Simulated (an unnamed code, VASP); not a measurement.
**Two plane-wave programs on Fe**

File INCAR:

```
SYSTEM = Fe
AGGAC = 1.0
AGGAX = 1.0
ALDAC = 0.0
ALDAX = 1.0
ALGO = Normal
EDIFF = 1E-7
ENCUT = 520
GGA = B5
ISIF = 2
ISMEAR = -1
ISPIN = 2
LASPH = .True.
LCHARG = .False.
LMAXMIX = 4
LORBIT = 11
LREAL = .False.
LWAVE = .False.
MAGMOM = 2.612 2.481 2.481
NBANDS = 23
NELM = 150
PREC = Accurate
SIGMA = 0.05
```

KPOINTS

```
k-points
0
Gamma
  10 10 15
  0 0 0
```

File POSCAR:

```
Fe
1.0
    4.1902337371      0.0000000000      0.0000000000
   -2.0951168686      3.6288488641      0.0000000000
    0.0000000000      0.0000000000      2.3775281079
Fe
3
Direct
    1.0000000000      0.0000000000      0.0000000000
    0.3333333333      0.6666666667      0.5000000000
    0.6666666667      0.3333333333      0.5000000000
```

Input for the unnamed code:

```yaml
crystal:
  lattice:
    - [4.1902337371, 0.0, 0.0]
    - [-2.0951168686, 3.6288488641, 0.0]
    - [0.0, 0.0, 2.3775281079]
  atoms:
    - { symbol: Fe, position: [1.0, 0.0, 0.0], spin: 2.612 }
    - { symbol: Fe, position: [0.3333333333, 0.6666666667, 0.5], spin: 2.481 }
    - { symbol: Fe, position: [0.6666666667, 0.3333333333, 0.5], spin: 2.481 }
hamiltonian:
  xc: blyp
  pseudopotentials:
    kind: paw
    paw:
      Fe: "pseudopotentials/Fe.paw"
basis:
  ecutwfc: 420
  fft_grid_basis: typed
kpoints:
  mp_grid: { grid: [10, 10, 15], shift: [0, 0, 0] }
magnetization:
  spin_polarized: true
scf:
  occupations: { method: fermi_dirac, width: 0.05 }
  lower_state_search: "off"
output:
  stress: true
```

Alike in both runs: task single point; functional BLYP; k mesh 10 × 10 × 15; occupations fermi-dirac, width 0.05 eV; collinear spin.

```csv
,VASP,unnamed code
version,VASP 6.6.1,unnamed code
potentials or method,"VASP PAW PBE potentials, release 64 (Fe)","plane waves (420 eV) with PAW, scalar-relativistic"
plane-wave cutoff (eV),520,420
valence electrons in the cell,24,48
```

|  | VASP | unnamed code | unnamed code less VASP |
| --- | --- | --- | --- |
| pressure (GPa) | 5.6 | 5.5 | -0.09 |
| traceless stress, the component that is largest in VASP (GPa) | -0.29 | -0.17 | +0.117 |
| net moment per atom (μB) | 2.41 | 2.41 | -0.001 |
| size of the moment on the site where the two differ most (μB) | 2.53 | 2.55 | +0.019 |

VASP's potentials were made for PBE, not for BLYP. Site moments also hang on the region over which each program counts them. VASP's potentials hold 24 valence electrons a cell and the unnamed code's 48, so a difference there can come from the potentials and not from the codes.

Cost of the runs:

|  | unnamed code | VASP |
| --- | --- | --- |
| wall time | 14 s | not given |
| run on | 2 threads | 1 core |
| processor | Arm Neoverse V1 | Intel Xeon 8259CL |
| launch command | not recorded | `mpirun -np 1 vasp_std > vasp.out` |

Each run was timed once on a host shared with other jobs, which can slow it. A run may also have computed things that aren't shown. The unnamed code was a development build. These times show the scale of the cost.
